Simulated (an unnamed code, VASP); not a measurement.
## Fe in VASP and in the unnamed code

```xyz
1
Lattice="-1.3746 1.3746 1.3746 1.3746 -1.3746 1.3746 1.3746 1.3746 -1.3746" Properties=species:S:1:pos:R:3 pbc="T T T"
Fe    0.0000    0.0000    0.0000
```

Alike in both runs: task single point; functional LDA; k mesh 6 × 6 × 6; occupations fermi-dirac, width 0.05 eV; collinear spin.

|  | VASP | unnamed code |
| --- | --- | --- |
| version | VASP 6.6.1 | unnamed code |
| potentials or method | VASP PAW LDA potentials, release 64 (Fe_sv), cutoff 600 eV | plane waves (420 eV) with PAW, scalar-relativistic |
| valence electrons in the cell | 16 | 16 |

|  | VASP | unnamed code | unnamed code less VASP |
| --- | --- | --- | --- |
| pressure (GPa) | -1.8 | 3.1 | +4.95 |
| net moment per atom (μB) | 2.09 | 2.16 | +0.065 |
| size of the moment on the site where the two differ most (μB) | 2.05 | 2.16 | +0.106 |

LDA's correlation is that of Perdew and Zunger in VASP and of Perdew and Wang (1992) in the unnamed code. Site moments also hang on the region over which each program counts them. One of these differences is far larger than is usual between the two programs; its cause wasn't traced.

The k mesh is coarse, so the values compare programs but aren't converged.

Time and hardware:

- unnamed code: 0.52 s of wall time on 2 threads of an Arm Neoverse V1, started by `dft run input.yaml --threads 2 --pin off --max-ram 5120MiB --backend cpu --events-out ev --progress --plain --runs-dir out`.

Each run was timed once on a host shared with other jobs, which can slow it. A time includes anything else that the run computed. The unnamed code was a development build. These times show the scale of the cost.
